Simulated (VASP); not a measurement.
HPbNO4, 7 atoms in the cell. The typed cell holds 7 atoms: a = 3.858 Å, b = 5.535 Å, c = 6.055 Å, α = 106.62°, β = 93.97°, γ = 90.45°. 

| Quantity | Value |
| --- | --- |
| Program | VASP 6.6.1 |
| Task | relaxation of cell and atoms |
| Functional | PBE |
| Potentials or basis | VASP PAW PBE potentials, release 64 (H, Pb_d, N, O) |
| Cutoff | 600 eV |
| k mesh | 5 × 4 × 4 |
| Occupations | fermi-dirac, width 0.05 eV |
| Spin | no spin polarisation |
| Dipole correction | no |
| Further INCAR settings | ALGO = Normal; EDIFF = 1e-07; IBRION = 2; EDIFFG = -0.01; NSW = 60; ISIF = 3 |

Potentials or basis: VASP PAW PBE potentials, release 64 (H, Pb_d, N, O).

Run with:

```sh
$ cat potpaw_PBE.64/H/POTCAR potpaw_PBE.64/Pb_d/POTCAR potpaw_PBE.64/N/POTCAR potpaw_PBE.64/O/POTCAR > POTCAR
$ mpirun -np 1 vasp_std > vasp.out
```

Hardware: 1 thread of Intel(R) Xeon(R) Platinum 8488C (Sapphire Rapids), on a shared host.

Question: How long does it take, and how much memory?

Answer: It took 26 min on 1 thread of Intel(R) Xeon(R) Platinum 8488C (Sapphire Rapids), with other jobs on the host, peak memory 0.39 GiB. Counts: scf iterations 221, k points 42, ion steps 31.
